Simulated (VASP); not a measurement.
Zn2B:

```xyz
6
Lattice="0.0347 2.5986 2.6717 2.7213 2.6438 -0.0105 -2.6519 5.2288 -2.7381" Properties=species:S:1:pos:R:3 pbc="T T T"
Zn   -1.5154    6.6329   -1.3738
Zn    1.4807    6.4250    1.4244
Zn   -1.2760    3.8643   -1.1004
Zn    1.4536    3.7151    1.3620
B    -2.5616    5.3213   -2.8553
B     0.0271    5.4484   -0.3871
```

| Property | Result |
| --- | --- |
| Program | VASP 6.6.1 |
| Task | relaxation of cell and atoms |
| Functional | PBE |
| Potentials or basis | VASP PAW PBE potentials, release 64 (Zn, B) |
| Cutoff | 600 eV |
| k mesh | 6 × 6 × 6 |
| Occupations | gaussian, width 0.2 eV |
| Spin | no spin polarisation |

At the start: pressure 7.6 GPa; volume 12.66 Å³/atom.

**Question.** Where does the relaxation end?

**Answer.** Over 16 steps the energy falls by 229.1 meV/atom and the volume is 12.38 Å³/atom (-2.2 %); space group Fm-3m (No. 225, to 0.05 Å).

Step by step:
```csv
step,energy change (eV),largest force (eV/Å),pressure (GPa),volume (Å³)
1,0.0000,2.5849,7.64,75.93
2,-0.6454,1.2477,-5.54,82.71
3,-0.6505,1.2316,-4.61,81.94
4,-0.9284,1.1260,-2.59,78.73
5,-1.1549,0.6546,4.71,72.54
6,-1.2783,0.6649,2.51,73.22
7,-1.2837,0.6781,2.13,73.40
8,-1.3446,0.3304,-0.80,75.03
9,-1.3505,0.2269,-1.92,75.75
10,-1.3693,0.1427,-0.24,74.55
11,-1.3705,0.1153,0.33,74.18
12,-1.3732,0.0621,0.13,74.30
13,-1.3741,0.0514,-0.09,74.44
14,-1.3741,0.0502,-0.08,74.43
15,-1.3744,0.0318,0.05,74.35
16,-1.3745,0.0211,0.14,74.29
```

Final structure:
```
Zn B
1.0
    -0.00070    2.64805    2.64925
     2.64889    2.65095    0.00008
    -2.64581    5.29649   -2.64293
Zn B
4 2
Direct
  0.37512 0.37354 0.87578
  0.87448 0.87643 0.37543
  0.12488 0.12630 0.62441
  0.62545 0.62395 0.12452
  0.00035 0.99824 0.99986
  0.49971 0.50153 0.50000
```

The PBE cell relaxation behind this (6 atoms in its input) took 74 min (wall time) on one MPI rank of AMD EPYC 7R43 (Zen 3). Launch command: `mpirun -np 1 vasp_std > vasp.out`. The host was shared with other jobs.
